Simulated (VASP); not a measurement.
# ZrS2 (P-3m1) in VASP: further runs

ZrS2 is run at these levels: PBE; tasks: electric field gradients.

Program: VASP 6.6.1. These are calculated values, not measurements. Logs are shortened: lines on timing, memory, paths and dates and some standing lists are left out, and cuts for length are marked.

### Step 1. The cell of the first run

It takes space group P-3m1 (No. 164, trigonal). The conventional cell has a = 3.606 Å, b = 3.606 Å, c = 5.811 Å, α = 90.00°, β = 90.00°, γ = 120.00°. Zr (site symmetry -3m) has 6 S at 2.54 Å within 3.3 Å. Within 3.3 Å of S (site symmetry 3m) lie 3 Zr at 2.54 Å.

### Step 2. Electric field gradients, PBE (21.81 Å³/atom)

Contents of INCAR:

```
SYSTEM = ZrS2
PREC = Accurate ; ENCUT = 400
EDIFF = 1E-8 ; ISMEAR = -1
SIGMA = 0.01 ; LREAL = .FALSE.
LASPH = .TRUE. ; NELM = 120
ALGO = Normal ; ISIF = 2
LWAVE = .FALSE. ; LCHARG = .FALSE.
GGA = PE ; LEFG = .TRUE.
NBANDS = 19 ; GGA_COMPAT = .FALSE.
```

Contents of KPOINTS:

```
Automatic mesh
0
G
  10 10 5
  0 0 0
```

Contents of POSCAR:

```
ZrS2
1.0
    3.6056358969      0.0000000000      0.0000000000
   -1.8028179484      3.1225722834      0.0000000000
    0.0000000000      0.0000000000      5.8107370720
Zr S
1 2
Direct
    0.0000000000      0.0000000000      0.0000000000
    0.3333333333      0.6666666667      0.2492000000
    0.6666666667      0.3333333333      0.7508000000
```

Potentials or basis: VASP PAW PBE potentials, release 64 (Zr_sv, S).

Run with:

```bash
$ cat potpaw_PBE.64/Zr_sv/POTCAR potpaw_PBE.64/S/POTCAR > POTCAR
$ mpirun -np 1 vasp_std > vasp.out
```

OUTCAR:

```text
SYSTEM = ZrS2
   PREC = Accurate
   ENCUT = 400
   EDIFF = 1E-8
   ISMEAR = -1
   LREAL = .FALSE.
   LASPH = .TRUE.
   NELM = 120
   ISIF = 2
   GGA = PE

 ion  position               nearest neighbor table
   1  0.000  0.000  0.000-   2 2.54   3 2.54   2 2.54   3 2.54   3 2.54   2 2.54
   2  0.333  0.667  0.249-   1 2.54   1 2.54   1 2.54
   3  0.667  0.333  0.751-   1 2.54   1 2.54   1 2.54

  LATTYP: Found a hexagonal cell.
 ALAT       =     3.6056358969
 C/A-ratio  =     1.6115706738

  Lattice vectors:

 A1 = (   3.6056358969,   0.0000000000,   0.0000000000)
 A2 = (  -1.8028179484,   3.1225722834,   0.0000000000)
 A3 = (   0.0000000000,   0.0000000000,   5.8107370720)

Analysis of symmetry for initial positions (statically):
=====================================================================
 Subroutine PRICEL returns:
 Original cell was already a primitive cell.

 Routine SETGRP: Setting up the symmetry group for a
 hexagonal supercell.

 Subroutine GETGRP returns: Found 12 space group operations
 (whereof 12 operations were pure point group operations)
 out of a pool of 24 trial point group operations.

The static configuration has the point symmetry D_3d.

Analysis of symmetry for dynamics (positions and initial velocities):
=====================================================================
 Subroutine PRICEL returns:
 Original cell was already a primitive cell.

 Routine SETGRP: Setting up the symmetry group for a
 hexagonal supercell.

 Subroutine GETGRP returns: Found 12 space group operations
 (whereof 12 operations were pure point group operations)
 out of a pool of 24 trial point group operations.

The dynamic configuration has the point symmetry D_3d.

 Subroutine INISYM returns: Found 12 space group operations
 (whereof 12 operations are pure point group operations),
 and found     1 'primitive' translations

----------------------------------------------------------------------------------------

                                     Primitive cell

  volume of cell :      65.4223

  direct lattice vectors                    reciprocal lattice vectors
     3.605635897  0.000000000  0.000000000     0.277343589  0.160124396  0.000000000
    -1.802817948  3.122572283  0.000000000     0.000000000  0.320248791  0.000000000
     0.000000000  0.000000000  5.810737072     0.000000000  0.000000000  0.172095207

  length of vectors
     3.605635897  3.605635897  5.810737072     0.320248791  0.320248791  0.172095207

  position of ions in fractional coordinates (direct lattice)
     0.000000000  0.000000000  0.000000000
     0.333333333  0.666666667  0.249200000
     0.666666667  0.333333333  0.750800000

  ion indices of the primitive-cell ions
   primitive index   ion index
                 1           1
                 2           2
                 3           3

----------------------------------------------------------------------------------------

 KPOINTS: Automatic mesh

Automatic generation of k-mesh.
 Grid dimensions read from file:
 generate k-points for:   10   10    5

 Generating k-lattice:

  Cartesian coordinates                     Fractional coordinates (reciprocal lattice)
     0.027734359  0.016012440  0.000000000     0.100000000  0.000000000  0.000000000
     0.000000000  0.032024879  0.000000000     0.000000000  0.100000000  0.000000000
     0.000000000  0.000000000  0.034419041     0.000000000  0.000000000  0.200000000

  Length of vectors
     0.032024879  0.032024879  0.034419041

  Shift w.r.t. Gamma in fractional coordinates (k-lattice)
     0.000000000  0.000000000  0.000000000

 Subroutine IBZKPT returns following result:
 ===========================================

 Found     58 irreducible k-points:

 Following reciprocal coordinates:
            Coordinates               Weight
  0.000000  0.000000  0.000000      1.000000
  0.100000 -0.000000  0.000000      6.000000
  0.200000 -0.000000  0.000000      6.000000
  0.300000  0.000000  0.000000      6.000000
  0.400000 -0.000000  0.000000      6.000000
  0.500000  0.000000  0.000000      3.000000
[... 16 lines left out ...]
  0.000000  0.400000  0.200000      6.000000
  0.500000  0.000000  0.200000      6.000000
 [... further k-points ...]
   k-points           NKPTS =     58   k-points in BZ     NKDIM =     58   number of bands    NBANDS=     19
   number of dos      NEDOS =    301   number of ions     NIONS =      3
   total plane-waves  NPLWV =  23040
   dimension x,y,z NGX =    24 NGY =   24 NGZ =   40
   dimension x,y,z NGXF=    48 NGYF=   48 NGZF=   80
   ions per type =               1   2
   NGX,Y,Z   is equivalent  to a cutoff of  11.07, 11.07, 11.44 a.u.
   NGXF,Y,Z  is equivalent  to a cutoff of  22.13, 22.13, 22.89 a.u.
 SYSTEM =  ZrS2
   PREC   = accura    normal or accurate (medium, high low for compatibility)
   ISTART =      0    job   : 0-new  1-cont  2-samecut
   ICHARG =      2    charge: 1-file 2-atom 10-const
   ISPIN  =      1    spin polarized calculation?
   LNONCOLLINEAR =      F non collinear calculations
   LSORBIT =      F    spin-orbit coupling
   LASPH  =      T    aspherical Exc in radial PAW
   ENCUT  =  400.0 eV  29.40 Ry    5.42 a.u.   5.88  5.88  9.48*2*pi/ulx,y,z
   NELM   =    120;   NELMIN=  2; NELMDL= -5     # of ELM steps
   EDIFF  = 0.1E-07   stopping-criterion for ELM
   LREAL  =      F    real-space projection
   EDIFFG = 0.1E-06   stopping-criterion for IOM
   NSW    =      0    number of steps for IOM
   IBRION =     -1    ionic relax: 0-MD 1-quasi-New 2-CG
   NFREE  =      0    steps in history (QN), initial steepest desc. (CG)
   ISIF   =      2    stress and relaxation
   ISYM   =      2    0-nonsym 1-usesym 2-fastsym
   POTIM  = 0.5000    time-step for ionic-motion
   TEBEG  =    0.0;   TEEND  =   0.0 temperature during run
   PSTRESS=    0.0 pullay stress
   NELECT =      24.0000    total number of electrons
   NUPDOWN=      -1.0000    fix difference up-down
   EMIN   =  10.00;   EMAX   =-10.00  energy-range for DOS
   EFERMI =   0.00;   METHOD = LEGACY
   ISMEAR =    -1;   SIGMA  =   0.01  broadening in eV -4-tet -1-fermi 0-gaus
   EFERMI_NEDOS =   21; number of points for ismear=-14 and -15
   IALGO  =     38    algorithm
   IMIX   =      4    mixing-type and parameters
     AMIX     =   0.40;   BMIX     =  1.00
     AMIX_MAG =   1.60;   BMIX_MAG =  1.00
  volume/ion in A,a.u.               =      21.81       147.16
  Fermi-wavevector in a.u.,A,eV,Ry     =   1.171935  2.214635 18.686660  1.373431
  Thomas-Fermi vector in A             =   2.308371
   LORBIT       =      0    0 simple, 1 ext, 2 COOP (PROOUT), +10 PAW based schemes
   GGA     = PE    functional components
   LHFCALC =     F    Hartree Fock is set to
   AEXX    =    0.0000 exact exchange contribution
   IVDW    =     0    specifies the selected vdW correction
   LEPSILON=     F    determine dielectric tensor
   LRPA    =     F    only Hartree local field effects (RPA)
 non-spin polarized calculation
  energy-cutoff  :      400.00
  volume of cell :       65.42
 maximum number of plane-waves:      1204
   NGX = 11   NGY = 11   NGZ = 19

 number of electron      24.0000001 magnetization

 Free energy of the ion-electron system (eV)
  ---------------------------------------------------
  ext. energy  EPLUGINS =         0.00000000
  ---------------------------------------------------
  free energy    TOTEN  =       -21.35130771 eV

  energy without entropy =      -21.35130771  energy(sigma->0) =      -21.35130771

 E-fermi :   5.3157     XC(G=0):  -9.7840

 val. band max:        5.1102859459   @ k =   0.1000  -0.0000   0.0000
 cond. band min:       5.9289993591   @ k =   0.5000   0.0000   0.4000
 fundamental gap:      0.8187134132
 Fermi energy:         5.3157341879

 k-point     1 :       0.0000    0.0000    0.0000
  band No.  band energies     occupation
      1     -43.7786      2.00000
      2     -21.8792      2.00000
      3     -21.6982      2.00000
      4     -21.6982      2.00000
      5      -7.8188      2.00000
      6      -6.2130      2.00000
[... 11 lines left out ...]
     18      10.9210      0.00000
     19      11.2163      0.00000

 k-point     2 :       0.1000   -0.0000    0.0000
  band No.  band energies     occupation
      1     -43.7763      2.00000
      2     -21.8724      2.00000
      3     -21.7295      2.00000
      4     -21.7048      2.00000
      5      -7.7067      2.00000
      6      -6.2433      2.00000
[... 11 lines left out ...]
     18      11.6181      0.00000
     19      11.8004      0.00000

 k-point     3 :       0.2000   -0.0000    0.0000
  band No.  band energies     occupation
      1     -43.7702      2.00000
      2     -21.8549      2.00000
      3     -21.8100      2.00000
      4     -21.7221      2.00000
      5      -7.4032      2.00000
      6      -6.3190      2.00000
[... 11 lines left out ...]
     18      12.5458      0.00000
     19      13.1197      0.00000

 k-point     4 :       0.3000    0.0000    0.0000
  band No.  band energies     occupation
      1     -43.7627      2.00000
      2     -21.9094      2.00000
      3     -21.8311      2.00000
      4     -21.7434      2.00000
      5      -7.0165      2.00000
      6      -6.3887      2.00000
[... 11 lines left out ...]
     18      12.8562      0.00000
     19      13.6925      0.00000

 k-point     5 :       0.4000   -0.0000    0.0000
  band No.  band energies     occupation
      1     -43.7566      2.00000
      2     -21.9868      2.00000
      3     -21.8130      2.00000
      4     -21.7606      2.00000
      5      -6.7682      2.00000
      6      -6.3387      2.00000
[... 11 lines left out ...]
     18      12.4331      0.00000
     19      13.1382      0.00000
[... 334 lines left out ...]
      2     -21.9093      2.00000
      3     -21.8313      2.00000
      4     -21.7434      2.00000
      5      -7.0282      2.00000
      6      -6.3637      2.00000
[... 11 lines left out ...]
     18      12.3915      0.00000
     19      12.8937      0.00000

 k-point    22 :       0.4000   -0.0000    0.2000
  band No.  band energies     occupation
      1     -43.7566      2.00000
      2     -21.9867      2.00000
      3     -21.8131      2.00000
      4     -21.7606      2.00000
      5      -6.7101      2.00000
      6      -6.4063      2.00000
[... 11 lines left out ...]
     18      12.0248      0.00000
     19      13.3301      0.00000

 k-point    23 :       0.0000    0.4000    0.2000
  band No.  band energies     occupation
      1     -43.7566      2.00000
      2     -21.9867      2.00000
      3     -21.8132      2.00000
      4     -21.7606      2.00000
      5      -6.8500      2.00000
      6      -6.2309      2.00000
[... 11 lines left out ...]
     18      11.7399      0.00000
     19      12.5787      0.00000

 k-point    24 :       0.5000    0.0000    0.2000
  band No.  band energies     occupation
      1     -43.7543      2.00000
      2     -22.0159      2.00000
      3     -21.8062      2.00000
      4     -21.7671      2.00000
      5      -6.7726      2.00000
      6      -6.1946      2.00000
[... 11 lines left out ...]
     18      11.7699      0.00000
     19      12.8990      0.00000

 [... further k-points ...]

------------------------ aborting loop because EDIFF is reached ----------------------------------------

  FORCE on cell =-STRESS in cart. coord.  units (eV):
  Direction    XX          YY          ZZ          XY          YZ          ZX
  --------------------------------------------------------------------------------------
  -------------------------------------------------------------------------------------
  Total        2.2013000      2.2013000      1.8682764      0.0000000      0.0000000     -0.0000000
  in kB       53.9093667     53.9093667     45.7536881      0.0000000      0.0000000     -0.0000000
  external PRESSURE =      51.1908072 kB  Pullay stress =       0.0000000 kB

 VOLUME and BASIS-vectors are now :
 -----------------------------------------------------------------------------
  energy-cutoff  :      400.00
  volume of cell :       65.42
      direct lattice vectors                 reciprocal lattice vectors
     3.605635897  0.000000000  0.000000000     0.277343589  0.160124396  0.000000000
    -1.802817948  3.122572283  0.000000000     0.000000000  0.320248791  0.000000000
     0.000000000  0.000000000  5.810737072     0.000000000  0.000000000  0.172095207

 POSITION                                       TOTAL-FORCE (eV/Angst)
 -----------------------------------------------------------------------------------
      0.00000      0.00000      0.00000         0.000000      0.000000      0.000000
     -0.00000      2.08171      1.44804        -0.000000     -0.000000      0.350045
      1.80282      1.04086      4.36270         0.000000      0.000000     -0.350045
 -----------------------------------------------------------------------------------
    total drift:                               -0.000000      0.000000     -0.000000

  FREE ENERGIE OF THE ION-ELECTRON SYSTEM (eV)
  ---------------------------------------------------
  free  energy   TOTEN  =       -21.3513077066 eV

  energy  without entropy=      -21.3513077066  energy(sigma->0) =      -21.35130771

 Electric field gradients (V/A^2)
---------------------------------------------------------------------
 ion       V_xx      V_yy      V_zz      V_xy      V_xz      V_yz
---------------------------------------------------------------------
   1       7.875     7.875   -15.751    -0.000    -0.000     0.000
   2      -1.040    -1.039     2.079     0.000     0.000    -0.000
   3      -1.040    -1.039     2.079     0.000     0.000    -0.000
---------------------------------------------------------------------

 Electric field gradients after diagonalization (V/A^2)
 (convention: |V_zz| > |V_xx| > |V_yy|)
----------------------------------------------------------------------
 ion       V_xx      V_yy      V_zz     asymmetry (V_yy - V_xx)/ V_zz
----------------------------------------------------------------------
   1       7.876     7.875   -15.751       0.000
   2      -1.040    -1.039     2.079       0.000
   3      -1.040    -1.039     2.079       0.000
----------------------------------------------------------------------

           NMR quadrupolar parameters

 Cq : quadrupolar parameter    Cq=e*Q*V_zz/h
 eta: asymmetry parameters     (V_yy - V_xx)/ V_zz
 Q  : nuclear electric quadrupole moment in mb (millibarn)
----------------------------------------------------------------------
 ion       Cq(MHz)       eta       Q (mb)
----------------------------------------------------------------------
   1      -0.038       0.000       1.000
   2       0.005       0.000       1.000
   3       0.005       0.000       1.000
----------------------------------------------------------------------
```

It took 50 s on 1 thread of Intel Xeon Platinum 8259CL at 2.50GHz (Skylake/Cascade Lake), shared host; peak memory 0.18 GiB.

What came out:

| Quantity | Value |
| --- | --- |
| Free energy | -21.3513 eV |
| Pressure | 5.1 GPa |
| Largest force | 0.350 eV/Å |
| Band gap on the k mesh | 0.82 eV (least direct gap 1.57 eV) |
| Largest electric field gradient by atom | Zr -15.8; S +2.1 V/Å² |

Forces in eV/Å, atoms in the order of the input:
```
Zr   0.000  0.000  0.000
S    0.000  0.000  0.350
S    0.000  0.000 -0.350
```

Electric field gradients, principal values (V/Å²):
| atom | least | middle | greatest (by size) |
| --- | --- | --- | --- |
| 1 Zr | 7.875 | 7.876 | -15.751 |
| 2 S | -1.039 | -1.040 | 2.079 |
| 3 S | -1.039 | -1.040 | 2.079 |

Caveat: the cell stands under pressure; without QUAD_EFG the Cq values of the log hold for a quadrupole moment of 1 mb, not for the nuclei; this functional lacks dispersion, which binds layers or chains, so the pressure and a relaxed spacing across them are unreliable.

[end of part 1 of 4]
